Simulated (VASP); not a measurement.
# Ce2O (antifluorite type) (Fm-3m) in VASP: further runs, part 2 of 2

VASP 6.6.1. The steps go on from the part before.

### 5 Single point, PBE

This run uses another cell than the first one, of 19.45 Å³/atom.

File INCAR:

```
  PREC = Accurate
  ENCUT = 520
  EDIFF = 1E-6
  ISMEAR = -1
  SIGMA = 0.06122561905347299
  LREAL = F
  LASPH = T
  NELM = 80
  ALGO = Normal
  ISIF = 2
  LWAVE = F
  LCHARG = F
  GGA = PE
  NBANDS = 22
```

File KPOINTS:

```
regular mesh
0
Gamma
  11 11 11
```

File POSCAR:

```
Ce2O
1.0
    0.0000000000      3.0783324025      3.0783324025
    3.0783324025      0.0000000000      3.0783324025
    3.0783324025      3.0783324025      0.0000000000
Ce O
2 1
Direct
    0.2500000000      0.2500000000      0.2500000000
    0.7500000000      0.7500000000      0.7500000000
    0.0000000000      0.0000000000      0.0000000000
```

Potentials or basis: VASP PAW PBE potentials, release 64 (Ce, O).

Launch:

```sh
> cat potpaw_PBE.64/Ce/POTCAR potpaw_PBE.64/O/POTCAR > POTCAR
> mpirun -np 1 vasp_std > vasp.out
```

OUTCAR:

```text
PREC = Accurate
   ENCUT = 520
   EDIFF = 1E-6
   ISMEAR = -1
   LREAL = F
   LASPH = T
   NELM = 80
   ISIF = 2
   GGA = PE

 ion  position               nearest neighbor table
   1  0.250  0.250  0.250-   2 3.08   2 3.08   2 3.08   2 3.08   2 3.08   2 3.08
   2  0.750  0.750  0.750-   1 3.08   1 3.08   1 3.08   1 3.08   1 3.08   1 3.08
   3  0.000  0.000  0.000-

  LATTYP: Found a face centered cubic cell.
 ALAT       =     6.1566648050

  Lattice vectors:

 A1 = (   0.0000000000,   3.0783324025,   3.0783324025)
 A2 = (   3.0783324025,   0.0000000000,   3.0783324025)
 A3 = (   3.0783324025,   3.0783324025,   0.0000000000)

Analysis of symmetry for initial positions (statically):
=====================================================================
 Subroutine PRICEL returns:
 Original cell was already a primitive cell.

 Routine SETGRP: Setting up the symmetry group for a
 face centered cubic supercell.

 Subroutine GETGRP returns: Found 48 space group operations
 (whereof 48 operations were pure point group operations)
 out of a pool of 48 trial point group operations.

[... 160 lines left out ...]

  energy without entropy =      -20.36122325  energy(sigma->0) =      -20.42103010

 E-fermi :   9.6769     XC(G=0): -11.4440

 val. band max:        9.6725784946   @ k =  -0.4545   0.1818   0.0000
 cond. band min:       9.6786081487   @ k =   0.4545   0.2727   0.0000
 fundamental gap:      0.0060296541
 Fermi energy:         9.6769051247

 k-point     1 :       0.0000    0.0000    0.0000
  band No.  band energies     occupation
      1     -25.5996      2.00000
      2     -24.3684      2.00000
      3      -9.5020      2.00000
      4      -8.8150      2.00000
      5      -8.8150      2.00000
      6      -8.8150      2.00000
[... 589 lines left out ...]
     21      10.2259      0.00026
     22      10.2463      0.00018

 [... further k-points ...]

------------------------ aborting loop because EDIFF is reached ----------------------------------------

  FORCE on cell =-STRESS in cart. coord.  units (eV):
  Direction    XX          YY          ZZ          XY          YZ          ZX
  --------------------------------------------------------------------------------------
  -------------------------------------------------------------------------------------
  Total       -1.2909380     -1.2909380     -1.2909380      0.0000000      0.0000000     -0.0000000
  in kB      -35.4518919    -35.4518919    -35.4518919      0.0000000      0.0000000     -0.0000000
  external PRESSURE =     -35.4518919 kB  Pullay stress =       0.0000000 kB

 VOLUME and BASIS-vectors are now :
 -----------------------------------------------------------------------------
  energy-cutoff  :      520.00
  volume of cell :       58.34
      direct lattice vectors                 reciprocal lattice vectors
     0.000000000  3.078332403  3.078332403    -0.162425604  0.162425604  0.162425604
     3.078332403  0.000000000  3.078332403     0.162425604 -0.162425604  0.162425604
     3.078332403  3.078332403  0.000000000     0.162425604  0.162425604 -0.162425604

 POSITION                                       TOTAL-FORCE (eV/Angst)
 -----------------------------------------------------------------------------------
      1.53917      1.53917      1.53917         0.000000      0.000000      0.000000
      4.61750      4.61750      4.61750        -0.000000     -0.000000     -0.000000
      0.00000      0.00000      0.00000         0.000000      0.000000      0.000000
 -----------------------------------------------------------------------------------
    total drift:                                0.000000     -0.000000      0.000000

  FREE ENERGIE OF THE ION-ELECTRON SYSTEM (eV)
  ---------------------------------------------------
  free  energy   TOTEN  =       -20.4808369556 eV

  energy  without entropy=      -20.3612232451  energy(sigma->0) =      -20.42103010
```

stdout:

```text
POSCAR found type information on POSCAR CeO
 POSCAR found :  2 types and       3 ions
 scaLAPACK will be used
 LDA part: xc-table for (Slater+PW92), standard interpolation
 POSCAR, INCAR and KPOINTS ok, starting setup
 FFT: planning ... GRIDC
 FFT: planning ... GRID_SOFT
 FFT: planning ... GRID
 WAVECAR not read
 entering main loop
```

It took 84 s on 1 thread of AMD EPYC 7R43 (Zen 3), shared host; peak memory 0.19 GiB.

Results:

```yaml
Free_energy: -20.4808 eV
Pressure: -3.5 GPa
Band_gap_on_the_k_mesh: zero (bands 15 and 16 overlap by 0.09 eV)
```

Levels at points of the mesh, in eV from the Fermi level:
```tsv
k point	band 13	band 14	band 15	band 16	band 17	band 18
(0.00, 0.00, 0.00)	-1.93	-1.93	-1.67	0.43	0.43	0.43
```

Caveat: the cell stands under tension; spin-orbit coupling is left out, which moves the levels of the heavy elements; the run has no spin polarisation; semilocal functionals describe open f shells poorly, which spoils levels, moments and volumes. With open d or f shells a metallic result of PBE can be an artefact of self-interaction; +U or a hybrid may open a gap.

### 6 Single point, PBE

This run uses another cell than the first one, of 19.82 Å³/atom.

File INCAR:

```
SYSTEM = Ce2O
PREC     = Accurate       ! precision mode
ENCUT    = 520            ! plane-wave cutoff, eV
EDIFF    = 1E-7           ! SCF threshold, eV
ISMEAR   = -1             ! smearing method
SIGMA    = 0.06122561905347299 ! smearing width, eV
LREAL    = .False.        ! projectors in reciprocal space
LASPH    = .True.         ! aspherical terms in the spheres
NELM     = 60             ! most SCF steps
ALGO     = Normal         ! electronic algorithm
ISIF     = 2              ! what is computed and relaxed
LWAVE    = .False.        ! write WAVECAR
LCHARG   = .False.        ! write CHGCAR
GGA      = PE             ! functional
NBANDS   = 22             ! bands
```

File KPOINTS:

```
Automatic mesh
0
Gamma
  11 11 11
  0 0 0
```

File POSCAR:

```
Ce2O
1.0
    0.0000000000      3.0979401439      3.0979401439
    3.0979401439      0.0000000000      3.0979401439
    3.0979401439      3.0979401439      0.0000000000
Ce O
2 1
Direct
    0.2500000000      0.2500000000      0.2500000000
    0.7500000000      0.7500000000      0.7500000000
    0.0000000000      0.0000000000      0.0000000000
```

Potentials or basis: VASP PAW PBE potentials, release 64 (Ce, O).

Launch:

```sh
> cat potpaw_PBE.64/Ce/POTCAR potpaw_PBE.64/O/POTCAR > POTCAR
> mpirun -np 1 vasp_std > vasp.out
```

Run time: 2.3 min. Hardware: 1 thread of AMD EPYC 7R43 (Zen 3), shared host; peak memory 0.22 GiB.

The run converged. Its results:

```
Free energy            : -20.4528 eV
Pressure               : -4.9 GPa
Band gap on the k mesh : zero (bands 15 and 16 overlap by 0.09 eV)
```

Levels at points of the mesh, in eV from the Fermi level:
| k point | band 12 | band 13 | band 14 | band 15 | band 16 | band 17 | band 18 | band 19 |
| --- | --- | --- | --- | --- | --- | --- | --- | --- |
| (0.00, 0.00, 0.00) | -5.98 | -1.87 | -1.87 | -1.69 | 0.42 | 0.42 | 0.42 | 0.45 |

Caveat: the cell stands under tension; spin-orbit coupling is left out, which moves the levels of the heavy elements; the run has no spin polarisation; semilocal functionals describe open f shells poorly, which spoils levels, moments and volumes. With open d or f shells a metallic result of PBE can be an artefact of self-interaction; +U or a hybrid may open a gap.

### 7 Summary

```csv
cell,gap on the mesh (eV),pressure (GPa)
"a = 4.268 Å, angles 60.0°, 3 atoms",none,1.7
"a = 4.297 Å, angles 60.0°, 3 atoms",none,-0.3
"a = 4.325 Å, angles 60.0°, 3 atoms",none,-2.0
"a = 4.353 Å, angles 60.0°, 3 atoms",none,-3.5
"a = 4.381 Å, angles 60.0°, 3 atoms",none,-4.9
```

Alike in all rows: task single point; level PBE; potentials or basis VASP PAW PBE potentials, release 64 (Ce, O); no spin polarisation; k mesh 11 × 11 × 11; cutoff (eV) 520; smearing fermi-dirac 0.0612256 eV.

Caveats: spin-orbit coupling is left out, which moves the levels of the heavy elements; the run has no spin polarisation; semilocal functionals describe open f shells poorly, which spoils levels, moments and volumes; the cell stands under tension (at least some runs).

Total energies depend on the potentials used, so only differences within one code and one set of settings carry meaning.
